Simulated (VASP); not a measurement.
Wanted: the native input for a VASP 6.6.1 run.

```yaml
Task: single point
Functional: PBE
Dispersion: D3(BJ)
Potentials_or_basis: VASP PAW PBE potentials, release 64 (N)
Cutoff: 520 eV
k_mesh: 3 × 2 × 1
Occupations: gaussian, width 0.05 eV
Spin: no spin polarisation
Dipole_correction: yes
Further_INCAR_settings: ALGO = Normal; EDIFF = 1e-06; NBANDS = 12
```

The structure of N2 lies in POSCAR:

```
N
1.0
    5.0301999808      0.0000000000      0.0000000000
    0.0000000000      7.1137770343      0.0000000000
    0.0000000000      0.0000000000     24.3983499760
N
2
Direct
    0.5075824515      1.0887585468      0.7063809574
    0.7105060162      1.0303784930      0.7079521136
```

One way to write it, as run:

INCAR

```
SYSTEM = N
ALGO     = Normal         ! electronic algorithm
DIPOL    = 0.5 0.5 0.707
EDIFF    = 1E-6           ! SCF threshold, eV
ENCUT    = 520            ! plane-wave cutoff, eV
GGA      = PE             ! functional
IDIPOL   = 3            
ISIF     = 2              ! what is computed and relaxed
ISMEAR   = 0              ! smearing method
IVDW     = 12             ! dispersion correction
LASPH    = .True.         ! aspherical terms in the spheres
LCHARG   = .False.        ! write CHGCAR
LDIPOL   = .True.       
LREAL    = .False.        ! projectors in reciprocal space
LWAVE    = .False.        ! write WAVECAR
NBANDS   = 12             ! bands
NELM     = 80             ! most SCF steps
PREC     = Accurate       ! precision mode
SIGMA    = 0.05           ! smearing width, eV
```

KPOINTS

```
k-points
0
Gamma
  3 2 1
  0 0 0
```

Potentials or basis: VASP PAW PBE potentials, release 64 (N).

Run with:

```console
$ cat potpaw_PBE.64/N/POTCAR > POTCAR
$ mpirun -np 1 vasp_std > vasp.out
```

Results of the run:

```json
{
 "Largest force": "1.665 eV/Å",
 "Gap between the frontier levels": "8.10 eV",
 "Dispersion energy per atom": "-0.009 eV"
}
```

Caveat: the k points lie up to 0.44 Å⁻¹ apart; the standard files for N, O and F lose accuracy on very short bonds.

Run time: 51 s on 1 thread of AMD EPYC 9R45 96-Core Processor (Zen 5), with other jobs on the host, peak memory 0.69 GiB.
